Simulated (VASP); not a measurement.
# ZnGa30O48 (a cell with a defect) in VASP: single point with PBE

Aim: the single point of ZnGa30O48 (a cell with a defect) with PBE.

All numbers are computed with VASP 6.6.1; they aren't measurements. Logs are shortened: lines on timing, memory, paths and dates and some standing lists are left out, and cuts for length are marked.

## Step 1: The cell of the first run

The cell holds a defect, 79 atoms: a = 10.798 Å, b = 10.798 Å, c = 10.798 Å, α = 55.86°, β = 55.86°, γ = 55.86°.

## Step 2: Single point, PBE

The input, INCAR:

```
PREC = Accurate ; ENCUT = 520
EDIFF = 1E-6 ; ISMEAR = -1
SIGMA = 0.01 ; LREAL = Auto
LASPH = True ; NELM = 120
ALGO = Normal ; ISIF = 2
LWAVE = False ; LCHARG = False
GGA = PE ; NELECT = 694.0
NBANDS = 390 ; GGA_COMPAT = False
```

The input, KPOINTS:

```
regular mesh
0
Gamma
  1 1 1
```

The input, POSCAR:

```
ZnGa30O48
1.0
    5.0579508900      2.9202093400      9.0826160100
   -5.0579508900      2.9202093400      9.0826160100
    0.0000000000     -5.8404185800      9.0826160400
Ga O Zn
30 48 1
Direct
    0.4282916385      0.4282467587      0.4283169765
    0.3210943229      0.3212439883      0.3211523815
    0.0725112204      0.0727561813      0.0728354000
    0.1776995349      0.1775459153      0.1779129471
    0.4292631244      0.4265681596      0.9185626742
    0.3244191275      0.3227779490      0.8192429844
    0.0725655752      0.0728874447      0.5723352225
    0.1777099417      0.1782202274      0.6763355315
    0.4263096223      0.9187879112      0.4291525250
    0.3229961508      0.8189422473      0.3244009226
    0.0730181160      0.5720112962      0.0726833031
    0.1785063320      0.6763148427      0.1774656669
    0.4311195066      0.9255343506      0.9261211659
    0.3245795351      0.8262405941      0.8233474406
    0.0655186756      0.5771319862      0.5700554540
    0.1851775742      0.6792404970      0.6734191516
    0.9189902980      0.4292138937      0.4263535976
    0.8190805735      0.3244381670      0.3230482679
    0.5721449198      0.0728413372      0.0727749024
    0.6760088614      0.1776679216      0.1785087662
    0.9261441030      0.4313389824      0.9253747332
    0.8235572359      0.3243748486      0.8264517224
    0.5701898849      0.0654692865      0.5770539908
    0.6734498178      0.1853068813      0.6792847600
    0.9252103732      0.9261295201      0.4312583102
    0.8264375357      0.8233918359      0.3242079509
    0.5770777780      0.5702973643      0.0655156136
    0.6794168077      0.6734029098      0.1852531218
    0.9283084638      0.9281180705      0.9282995782
    0.8219292056      0.8219912861      0.8219679649
    0.3728515912      0.2190873461      0.0339314059
    0.2193283380      0.0338856517      0.3730518332
    0.0339285591      0.3728614664      0.2192544959
    0.1249649948      0.2769631096      0.4718901851
    0.4720157526      0.1251551290      0.2768043016
    0.2768754808      0.4719752398      0.1249367419
    0.3746703503      0.2236083854      0.5260558143
    0.2165621721      0.0306617906      0.8768259765
    0.0348249966      0.3734641090      0.7232885112
    0.1250125210      0.2775468213      0.9722305813
    0.4702543748      0.1236721247      0.7795367145
    0.2755865574      0.4752695955      0.6228401442
    0.3734840496      0.7234463246      0.0349504614
    0.2236825426      0.5260733790      0.3745634350
    0.0304283124      0.8766443182      0.2167134000
    0.1235752793      0.7795695885      0.4701348098
    0.4753597198      0.6227613092      0.2756683041
    0.2774393084      0.9722111788      0.1252047288
    0.3650140921      0.7368342306      0.5165690989
    0.2155530842      0.5271670232      0.8765358380
    0.0263685891      0.8754875492      0.7237965328
    0.1235056035      0.7786040954      0.9744822380
    0.4446184139      0.6272904129      0.8032794402
    0.2757101006      0.9744351529      0.6247820761
    0.8765844177      0.2165600180      0.0305460283
    0.7236110912      0.0352115643      0.3733807733
    0.5260687813      0.3747923027      0.2236115329
    0.6227687383      0.2757586470      0.4753953890
    0.9724982201      0.1250823212      0.2772772064
    0.7795865324      0.4702076883      0.1237494790
    0.8766600697      0.2151372371      0.5269363232
    0.7237948308      0.0263987753      0.8755414197
    0.5164759512      0.3649810046      0.7370230021
    0.6247101330      0.2757411457      0.9744269450
    0.9745556420      0.1232814613      0.7785500475
    0.8028242542      0.4435795641      0.6276942348
    0.8756811537      0.7237601452      0.0263587991
    0.7369302350      0.5167398804      0.3650723233
    0.5272214834      0.8765864809      0.2154539288
    0.6270479006      0.8040482352      0.4446323952
    0.9744556006      0.6247260286      0.2757170754
    0.7786428831      0.9743978482      0.1234169961
    0.8815679332      0.7307865167      0.5149905752
    0.7310894644      0.5149918739      0.8817036471
    0.5147519840      0.8818243499      0.7311729794
    0.6273909214      0.7747225220      0.9738815284
    0.9739128556      0.6274227377      0.7746929598
    0.7746711685      0.9736812067      0.6274293333
    0.6414035863      0.6406433970      0.6408098193
```

Potentials or basis: VASP PAW PBE potentials, release 64 (Ga_d, O, Zn).

Started as:

```sh
$ cat potpaw_PBE.64/Ga_d/POTCAR potpaw_PBE.64/O/POTCAR potpaw_PBE.64/Zn/POTCAR > POTCAR
$ mpirun -np 1 vasp_gam > vasp.out
```

OUTCAR:

```text
PREC = Accurate
   ENCUT = 520
   EDIFF = 1E-6
   ISMEAR = -1
   LREAL = Auto
   LASPH = True
   NELM = 120
   ISIF = 2
   GGA = PE
   NELECT = 694.0

 ion  position               nearest neighbor table
   1  0.428  0.428  0.428-  58 1.94  42 1.94  47 1.94  57 2.11  37 2.11  44 2.11   2 2.92
   2  0.321  0.321  0.321-  34 1.94  35 1.94  36 1.94  44 2.11  37 2.12  57 2.12   1 2.92
   3  0.073  0.073  0.073-  55 1.92  38 1.92  45 1.92  59 2.10  40 2.10  48 2.10   4 2.86
   4  0.178  0.178  0.178-  31 1.91  32 1.91  33 1.91  59 2.11  48 2.11  40 2.11   3 2.86
   5  0.429  0.427  0.919-  53 1.85  63 1.96  64 1.98  36 2.03  31 2.12  50 2.13   6 2.80
   6  0.324  0.323  0.819-  41 1.94  63 1.96  42 1.96  40 1.97  50 2.11  31 2.17   5 2.80
   7  0.073  0.073  0.572-  61 1.94  32 1.94  51 1.96  54 2.09  34 2.09  65 2.11   8 2.86
   8  0.178  0.178  0.676-  39 1.94  38 1.95  37 1.95  54 2.09  65 2.10  34 2.10   7 2.86
   9  0.426  0.919  0.429-  70 1.85  49 1.97  54 1.99  35 2.03  32 2.11  69 2.13  10 2.80
  10  0.323  0.819  0.324-  46 1.94  49 1.96  47 1.96  48 1.97  69 2.11  32 2.17   9 2.80
  11  0.073  0.572  0.073-  50 1.94  33 1.94  67 1.96  71 2.09  36 2.09  52 2.11  12 2.86
  12  0.179  0.676  0.177-  43 1.94  44 1.95  45 1.95  71 2.09  52 2.09  36 2.10  11 2.86
  13  0.431  0.926  0.926-  41 1.93  76 1.95  48 1.98  75 1.99  43 2.09  38 2.17  14 2.80
  14  0.325  0.826  0.823-  53 1.85  54 1.98  52 1.99  75 2.00  38 2.09  43 2.14  13 2.80  79 2.96
[... 54 lines left out ...]
  66  0.803  0.444  0.628-  17 1.85  22 1.85  79 1.87
  67  0.876  0.724  0.026-  11 1.96  28 1.97  29 2.10  30 2.11
  68  0.737  0.517  0.365-  28 1.87  18 1.96  17 1.97
  69  0.527  0.877  0.215-  19 1.94  28 1.94  10 2.11   9 2.13
  70  0.627  0.804  0.445-   9 1.85  26 1.85  79 1.87
  71  0.974  0.625  0.276-  26 1.98  17 1.98  11 2.09  12 2.09
  72  0.779  0.974  0.123-  29 1.94  26 1.99  20 2.10  19 2.11
  73  0.882  0.731  0.515-  15 1.89  25 2.00  26 2.00
  74  0.731  0.515  0.882-  27 1.89  21 1.99  22 2.00
  75  0.515  0.882  0.731-  23 1.89  13 1.99  14 2.00
  76  0.627  0.775  0.974-  30 1.94  13 1.95  27 2.11  28 2.16
  77  0.974  0.627  0.775-  30 1.94  21 1.95  15 2.11  16 2.16
  78  0.775  0.974  0.627-  30 1.94  25 1.95  23 2.11  24 2.16
  79  0.641  0.641  0.641-  66 1.87  53 1.87  70 1.87  22 2.96  26 2.96  14 2.96

  LATTYP: Found a trigonal (rhomboedric) cell.
 ALAT       =    10.7983518826
 COS(alpha) =     0.5612023825

  Lattice vectors:

 A1 = (   5.0579508900,   2.9202093400,   9.0826160100)
 A2 = (  -5.0579508900,   2.9202093400,   9.0826160100)
 A3 = (   0.0000000000,  -5.8404185800,   9.0826160400)

Analysis of symmetry for initial positions (statically):
=====================================================================
 Subroutine PRICEL returns:
 Original cell was already a primitive cell.

 Routine SETGRP: Setting up the symmetry group for a
 trigonal (rhombohedral) supercell.

 Subroutine GETGRP returns: Found  1 space group operations
 (whereof  1 operations were pure point group operations)
 out of a pool of 12 trial point group operations.

The static configuration has the point symmetry C_1 .

Analysis of symmetry for dynamics (positions and initial velocities):
=====================================================================
 Subroutine PRICEL returns:
 Original cell was already a primitive cell.

 Routine SETGRP: Setting up the symmetry group for a
 trigonal (rhombohedral) supercell.

 Subroutine GETGRP returns: Found  1 space group operations
 (whereof  1 operations were pure point group operations)
 out of a pool of 12 trial point group operations.

The dynamic configuration has the point symmetry C_1 .

 Subroutine INISYM returns: Found  1 space group operations
 (whereof  1 operations are pure point group operations),
[... 193 lines left out ...]

  Length of vectors
     0.119901852  0.119901852  0.119901852

  Shift w.r.t. Gamma in fractional coordinates (k-lattice)
     0.000000000  0.000000000  0.000000000

 Subroutine IBZKPT returns following result:
 ===========================================

 Found      1 irreducible k-points:

 Following reciprocal coordinates:
            Coordinates               Weight
  0.000000  0.000000  0.000000      1.000000
   k-points           NKPTS =      1   k-points in BZ     NKDIM =      1   number of bands    NBANDS=    390
   number of dos      NEDOS =    301   number of ions     NIONS =     79
   total plane-waves  NPLWV = 512000
   dimension x,y,z NGX =    80 NGY =   80 NGZ =   80
   dimension x,y,z NGXF=   160 NGYF=  160 NGZF=  160
   ions per type =              30  48   1
   NGX,Y,Z   is equivalent  to a cutoff of  12.32, 12.32, 12.32 a.u.
   NGXF,Y,Z  is equivalent  to a cutoff of  24.63, 24.63, 24.63 a.u.
 SYSTEM =  unknown system
   PREC   = accura    normal or accurate (medium, high low for compatibility)
   ISTART =      0    job   : 0-new  1-cont  2-samecut
   ICHARG =      2    charge: 1-file 2-atom 10-const
   ISPIN  =      1    spin polarized calculation?
   LNONCOLLINEAR =      F non collinear calculations
   LSORBIT =      F    spin-orbit coupling
   LASPH  =      T    aspherical Exc in radial PAW
   ENCUT  =  520.0 eV  38.22 Ry    6.18 a.u.  20.08 20.08 20.08*2*pi/ulx,y,z
   NELM   =    120;   NELMIN=  2; NELMDL= -5     # of ELM steps
   EDIFF  = 0.1E-05   stopping-criterion for ELM
   LREAL  =      T    real-space projection
   EDIFFG = 0.1E-04   stopping-criterion for IOM
   NSW    =      0    number of steps for IOM
   IBRION =     -1    ionic relax: 0-MD 1-quasi-New 2-CG
   NFREE  =      0    steps in history (QN), initial steepest desc. (CG)
   ISIF   =      2    stress and relaxation
   ISYM   =      2    0-nonsym 1-usesym 2-fastsym
   POTIM  = 0.5000    time-step for ionic-motion
   TEBEG  =    0.0;   TEEND  =   0.0 temperature during run
   PSTRESS=    0.0 pullay stress
   NELECT =     694.0000    total number of electrons
   NUPDOWN=      -1.0000    fix difference up-down
   EMIN   =  10.00;   EMAX   =-10.00  energy-range for DOS
   EFERMI =   0.00;   METHOD = LEGACY
   ISMEAR =    -1;   SIGMA  =   0.01  broadening in eV -4-tet -1-fermi 0-gaus
   EFERMI_NEDOS =   21; number of points for ismear=-14 and -15
   IALGO  =     38    algorithm
   IMIX   =      4    mixing-type and parameters
     AMIX     =   0.40;   BMIX     =  1.00
     AMIX_MAG =   1.60;   BMIX_MAG =  1.00
  volume/ion in A,a.u.               =      10.19        68.76
  Fermi-wavevector in a.u.,A,eV,Ry     =   1.558156  2.944489 33.032925  2.427851
  Thomas-Fermi vector in A             =   2.661702
   LORBIT       =      0    0 simple, 1 ext, 2 COOP (PROOUT), +10 PAW based schemes
   GGA     = PE    functional components
   LHFCALC =     F    Hartree Fock is set to
   AEXX    =    0.0000 exact exchange contribution
   IVDW    =     0    specifies the selected vdW correction
   LEPSILON=     F    determine dielectric tensor
   LRPA    =     F    only Hartree local field effects (RPA)
 non-spin polarized calculation
  energy-cutoff  :      520.00
  volume of cell :      804.92
 maximum number of plane-waves:     10826
   NGX = 41   NGY = 41   NGZ = 41

 number of electron     694.0000039 magnetization

 Free energy of the ion-electron system (eV)
  ---------------------------------------------------
  ext. energy  EPLUGINS =         0.00000000
  ---------------------------------------------------
  free energy    TOTEN  =      -440.30906626 eV

  energy without entropy =     -440.30906626  energy(sigma->0) =     -440.30906626

 E-fermi :   4.5837     XC(G=0): -11.8696

 val. band max:        4.3046081727   @ k =   0.0000   0.0000   0.0000
 cond. band min:       6.3669852541   @ k =   0.0000   0.0000   0.0000
 fundamental gap:      2.0623770814
 Fermi energy:         4.5837274618

 k-point     1 :       0.0000    0.0000    0.0000
  band No.  band energies     occupation
      1     -14.9406      2.00000
      2     -14.1806      2.00000
      3     -14.1614      2.00000
      4     -14.1147      2.00000
      5     -14.0951      2.00000
      6     -14.0930      2.00000
[... 351 lines left out ...]
    358       9.9795      0.00000
    359      10.0550      0.00000
 [bands above 359 left out]

------------------------ aborting loop because EDIFF is reached ----------------------------------------

  FORCE on cell =-STRESS in cart. coord.  units (eV):
  Direction    XX          YY          ZZ          XY          YZ          ZX
  --------------------------------------------------------------------------------------
  -------------------------------------------------------------------------------------
  Total       57.6756027     57.6140798     54.0968100      0.0114183      0.0223794     -0.0879956
  in kB      114.8026545    114.6801939    107.6791069      0.0227280      0.0445460     -0.1751542
  external PRESSURE =     112.3873185 kB  Pullay stress =       0.0000000 kB

 VOLUME and BASIS-vectors are now :
 -----------------------------------------------------------------------------
  energy-cutoff  :      520.00
  volume of cell :      804.92
      direct lattice vectors                 reciprocal lattice vectors
     5.057950890  2.920209340  9.082616010     0.098854262  0.057073535  0.036700146
    -5.057950890  2.920209340  9.082616010    -0.098854262  0.057073535  0.036700146
     0.000000000 -5.840418580  9.082616040     0.000000000 -0.114147069  0.036700146

 POSITION                                       TOTAL-FORCE (eV/Angst)
 -----------------------------------------------------------------------------------
      0.00023     -0.00028     11.66985         0.000174      0.001333      0.008100
     -0.00076      0.00010      8.75102        -0.000297      0.004074     -0.043927
     -0.00124     -0.00118      1.98094         0.001207      0.003979     -0.019002
      0.00078     -0.00170      4.84247        -0.000286      0.003086      0.024846
      0.01363     -2.86558     16.11614        -0.001698      0.077948      0.028557
      0.00830     -2.89477     13.31911        -0.005854     -0.003366     -0.017297
[... 71 lines left out ...]
     -1.00658      1.44110     21.57831        -0.017257      0.000757      0.007942
      0.00385      0.00125     17.46457        -0.021137      0.015035      0.712483
 -----------------------------------------------------------------------------------
    total drift:                               -0.001135     -0.002985      0.011509

  FREE ENERGIE OF THE ION-ELECTRON SYSTEM (eV)
  ---------------------------------------------------
  free  energy   TOTEN  =      -440.3090662616 eV

  energy  without entropy=     -440.3090662616  energy(sigma->0) =     -440.30906626
```

It took 29 min on 1 thread of Intel Xeon 8259CL, shared host; peak memory 1 GiB.

What came out:

| Item | Value |
| --- | --- |
| Free energy | -440.3091 eV |
| Largest force | 0.713 eV/Å |

Forces on the atoms (eV/Å):
```
Ga   0.000  0.001  0.008
Ga   0.000  0.004 -0.044
Ga   0.001  0.004 -0.019
Ga   0.000  0.003  0.025
Ga  -0.002  0.078  0.029
Ga  -0.006 -0.003 -0.017
Ga   0.009  0.018 -0.019
Ga  -0.010  0.015  0.004
Ga   0.088 -0.036  0.038
Ga  -0.013  0.000 -0.012
Ga   0.004 -0.006 -0.013
Ga   0.011 -0.010  0.001
Ga   0.016 -0.019 -0.007
Ga  -0.006 -0.007 -0.048
Ga   0.011 -0.015 -0.009
Ga   0.017 -0.005  0.018
Ga  -0.077 -0.064  0.015
Ga   0.009  0.011 -0.018
Ga  -0.007 -0.010 -0.017
Ga  -0.002  0.001  0.008
Ga   0.009  0.012 -0.010
Ga   0.006  0.004 -0.069
Ga   0.005  0.007 -0.004
Ga  -0.003  0.013  0.009
Ga  -0.010  0.004 -0.005
Ga  -0.019 -0.008 -0.047
Ga  -0.006 -0.001 -0.009
Ga  -0.020 -0.007  0.012
Ga  -0.003  0.004  0.007
Ga   0.000  0.002 -0.008
O   -0.010 -0.002  0.001
O   -0.003  0.006 -0.012
O    0.005 -0.003 -0.003
O   -0.019  0.001 -0.003
O    0.004 -0.025 -0.011
O    0.016  0.016 -0.004
O    0.000  0.011  0.002
O    0.007 -0.003 -0.014
O    0.014 -0.005  0.003
O    0.003  0.004 -0.004
O    0.007  0.002 -0.024
O   -0.018 -0.006 -0.019
O   -0.013 -0.009 -0.001
O    0.005 -0.008  0.002
O    0.000  0.006 -0.002
O   -0.001 -0.006 -0.023
O    0.004  0.020 -0.018
O    0.005  0.001 -0.006
O    0.016 -0.016 -0.004
O   -0.010 -0.017 -0.002
O   -0.002 -0.002 -0.008
O   -0.009  0.003 -0.007
O   -0.040 -0.012 -0.025
O    0.004  0.003 -0.006
O   -0.002  0.003  0.001
O   -0.006  0.010 -0.015
O   -0.007 -0.009 -0.003
O    0.017 -0.012 -0.023
O   -0.012 -0.015 -0.007
O   -0.004  0.010 -0.026
O    0.011  0.001  0.018
O    0.005  0.003 -0.012
O    0.007  0.028 -0.005
O   -0.005  0.001 -0.004
O    0.003 -0.015 -0.002
O    0.042 -0.015 -0.014
O   -0.001 -0.001 -0.011
O   -0.010 -0.009 -0.004
O   -0.010  0.013  0.003
O    0.018  0.030 -0.034
O    0.004 -0.005 -0.008
O    0.003  0.012 -0.007
O   -0.010 -0.060 -0.058
O   -0.050  0.041 -0.065
O    0.064  0.029 -0.064
O    0.005 -0.012  0.007
O    0.006  0.011  0.000
O   -0.017  0.001  0.008
Zn  -0.021  0.015  0.712
```

Caveat: the k points lie up to 0.75 Å⁻¹ apart; the cell carries a net charge on a neutralising background, which shifts energy and pressure; the cell is charged against a uniform background, so pressure and absolute levels hang on convention.
